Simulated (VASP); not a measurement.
The system is SrTiO3.

```
CELL_PARAMETERS angstrom
3.94710 0.00000 0.00000
0.00000 3.94710 0.00000
0.00000 0.00000 3.94710
ATOMIC_POSITIONS crystal
Sr 0.98989 0.98188 0.98198
Ti 0.56327 0.49971 0.51946
O 0.98606 0.60812 0.56859
O 0.52437 0.93083 0.41620
O 0.43641 0.47944 0.01376
```

* Program: VASP 6.6.1
* Task: relaxation of the atoms
* Functional: PBE
* Potentials or basis: VASP PAW PBE potentials, release 64 (Sr_sv, Ti_sv, O)
* Cutoff: 520 eV
* k mesh: 6 × 6 × 6
* Occupations: gaussian, width 0.05 eV
* Spin: no spin polarisation
* Hubbard terms: Ti d U = 4.0 eV

At the start: pressure 17.3 GPa; volume 12.30 Å³/atom.

**Question.** How do energy, volume and symmetry change on relaxing?

**Answer.** Over 20 steps the energy falls by 487.5 meV/atom at a fixed cell; space group P1 (No. 1, to 0.1 Å) before, Pm-3m (No. 221, to 0.1 Å).

Step by step:
| step | energy change (eV) | largest force (eV/Å) | pressure (GPa) |
| --- | --- | --- | --- |
| 1 | 0.0000 | 5.6261 | 17.27 |
| 2 | -1.7647 | 2.2748 | 3.71 |
| 3 | -1.7654 | 2.3048 | 4.94 |
| 4 | -1.7709 | 2.2777 | 4.25 |
| 5 | -2.1430 | 1.0609 | 3.85 |
| 6 | -2.2603 | 1.2123 | 3.77 |
| 7 | -2.3729 | 0.4664 | 2.92 |
| 8 | -2.3907 | 0.6308 | 3.12 |
| 9 | -2.4239 | 0.2704 | 2.87 |
| 10 | -2.4307 | 0.3032 | 2.78 |
| 11 | -2.4359 | 0.0786 | 2.77 |
| 12 | -2.4360 | 0.0712 | 2.76 |
| 13 | -2.4368 | 0.0419 | 2.74 |
| 14 | -2.4370 | 0.0610 | 2.74 |
| 15 | -2.4374 | 0.0278 | 2.73 |
| 16 | -2.4374 | 0.0369 | 2.73 |
| 17 | -2.4376 | 0.0177 | 2.72 |
| 18 | -2.4376 | 0.0233 | 2.72 |
| 19 | -2.4377 | 0.0145 | 2.72 |
| 20 | -2.4377 | 0.0062 | 2.72 |

Final structure:
```
Sr Ti O
1.0
     3.94710    0.00000    0.00000
     0.00000    3.94710    0.00000
     0.00000    0.00000    3.94710
Sr Ti O
1 1 3
Direct
  0.00002 0.99997 0.00027
  0.50002 0.50013 0.50007
  0.99994 0.49971 0.49963
  0.49987 0.99992 0.50011
  0.50014 0.50027 0.99993
```

Time and hardware: the PBE+U relaxation behind this (5 atoms in its input) needed 12 min of wall time on 4 MPI ranks of Intel Xeon Platinum 8259CL (Skylake/Cascade Lake). Command: `mpirun -np 4 vasp_std > vasp.out`. The host was shared, so the time is rough.
